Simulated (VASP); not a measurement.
A run of VASP 6.6.1:

File POSCAR:

```
TiH2Se6
1.0
    3.0523550000      5.2868320000      0.0000000000
   -3.0523550000      5.2868320000      0.0000000000
    0.0000000000      0.0000000000      4.9637890000
H Ti Se
2 1 6
Direct
    0.3333300000      0.3333400000      0.6925400000
    0.6666700000      0.6666600000      0.3074600000
    0.0000000000      0.0000000000      0.0000000000
    0.1554900000      0.1555000000      0.2223700000
    0.6890100000      0.1554900000      0.2223700000
    0.1555000000      0.6890100000      0.2223700000
    0.3109900000      0.8445000000      0.7776300000
    0.8445000000      0.8445100000      0.7776300000
    0.8445100000      0.3109900000      0.7776300000
```

File INCAR.step1:

```
SYSTEM = TiH2Se6
  ALGO = Normal
  EDIFF = 1E-5
  ENCUT = 520
  GGA = PE
  ISIF = 2
  ISMEAR = -1
  LASPH = .TRUE.
  LREAL = .FALSE.
  LWAVE = .TRUE.
  NBANDS = 35
  NELM = 100
  PREC = Accurate
  SIGMA = 0.1
```

The input INCAR.step2:

```
SYSTEM = TiH2Se6
  ALGO = Normal
  EDIFF = 1E-6
  ENCUT = 520
  GGA = PE
  HFSCREEN = 0.2079
  ISIF = 2
  ISMEAR = -1
  ISTART = 1
  LASPH = .TRUE.
  LCHARG = .TRUE.
  LELF = .TRUE.
  LHFCALC = .TRUE.
  LREAL = .FALSE.
  LVHAR = .TRUE.
  LWAVE = .FALSE.
  NBANDS = 35
  NELM = 100
  PREC = Accurate
  PRECFOCK = Fast
  SIGMA = 0.1
```

File KPOINTS:

```
k-points
0
G
  2 2 3
  0 0 0
```

Potentials or basis: VASP PAW PBE potentials, release 64 (H, Ti_sv, Se).

Launch:

```bash
$ cat potpaw_PBE.64/H/POTCAR potpaw_PBE.64/Ti_sv/POTCAR potpaw_PBE.64/Se/POTCAR > POTCAR
$ cp INCAR.step1 INCAR
$ mpirun -np 1 vasp_std > vasp.out
$ cp INCAR.step2 INCAR
$ mpirun -np 1 vasp_std > vasp.out
```

Hardware: 1 thread of Intel Xeon 8481C, on a shared host.

**Question.** Estimate the wall time of this run.

**Answer.** Run time: 25 min on 1 thread of Intel Xeon 8481C (shared host), peak memory 0.43 GiB. Counts: k points 6.
